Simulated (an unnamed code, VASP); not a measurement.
SnSe: VASP beside the unnamed code

```
Sn Se
1.0
     4.19962    0.00000    0.00000
     0.00000    4.19962    0.00000
     0.00000    0.00000   10.99069
Sn Se
2 2
Direct
  0.50000 0.00000 0.37223
  0.00000 0.50000 0.62777
  0.50000 0.00000 0.61604
  0.00000 0.50000 0.38396
```

Change from the starting cell: strain -0.0200 x Voigt [1, 1, 0, 0, 0, 0], atoms carried along.

Alike in both runs: task single point; functional r2SCAN; k mesh 6 × 6 × 4; occupations gaussian, width 0.05 eV; no spin polarisation.

```csv
,VASP,unnamed code
version,VASP 6.6.1,unnamed code
potentials or method,"VASP PAW PBE potentials, release 64 (Sn_d, Se)","scalar-relativistic, plane waves, PAW"
plane-wave cutoff (eV),520,520
valence electrons in the cell,40,60
```

|  | VASP | unnamed code | unnamed code less VASP |
| --- | --- | --- | --- |
| gap on the k mesh at the Fermi level (eV) | 1.53 | 1.54 | +0.006 |
| least direct gap on the mesh (eV) | 1.76 | 1.76 | +0.006 |
| rms of the force components (eV/Å) | 0.064 | 0.057 | -0.0071 |

VASP's potentials were made for PBE, not for r2SCAN. Atom by atom the forces differ by 0.008 eV/Å (rms over components). VASP's potentials hold 40 valence electrons a cell and the unnamed code's 60, so a difference there can come from the potentials and not from the codes. The unnamed code's warnings: xc potential rough in thin density.

Cost of the runs:

- unnamed code: 19 s of wall time on 1 thread of an Intel Xeon 6975P-C (Granite Rapids), started by `dft run input.yaml --threads 1 --pin off --max-ram 2560MiB --backend cpu --events-out ev --progress --plain --runs-dir out`.

Each time is that of a single run on a host shared with other jobs, which can slow it. A run may also have computed things that aren't shown. The unnamed code was a development build.
